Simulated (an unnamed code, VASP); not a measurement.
# Two plane-wave programs on AlSi2N

```
Al Si N
1.0
     3.44127    0.00000    0.00000
     0.00000    3.44127    0.00000
     0.00000    0.00000    4.55381
Al Si N
1 2 1
Direct
  0.00000 0.00000 0.50000
  0.50000 0.50000 0.50000
  0.50000 0.50000 0.00000
  0.00000 0.00000 0.00000
```

Alike in both runs: functional PBE; k mesh 5 × 5 × 4; occupations gaussian, width 0.2 eV; no spin polarisation.

The unnamed code relaxed the structure, and its values are those at the end. VASP's run is a single point on that final structure, the one shown.

```csv
,VASP,unnamed code
version,VASP 6.6.1,unnamed code
potentials or method,"VASP PAW PBE potentials, release 64 (Al, Si, N)","scalar-relativistic, plane waves, PAW"
plane-wave cutoff (eV),600,420
valence electrons in the cell,16,16
```

```tsv
	VASP	unnamed code	unnamed code less VASP
gap on the k mesh at the Fermi level (eV)	none	none	-
pressure (GPa)	-0.2	-0.1	+0.11
```

A gap of «none» marks a metal or a gap that the smearing closes.

The k mesh is coarse, so the values compare programs but aren't converged.

Cost of the runs:

- unnamed code: 22 s of wall time on 1 thread of an Intel Xeon at 2.5 GHz (Skylake/Cascade Lake), started by `dft run input.yaml --threads 1 --pin off --max-ram 2560MiB --backend cpu --events-out ev --progress --plain --runs-dir out`.

Each run was timed once on a shared host, so it is rough. The unnamed code's time covers its whole relaxation, of 5 steps. The unnamed code was a development build.
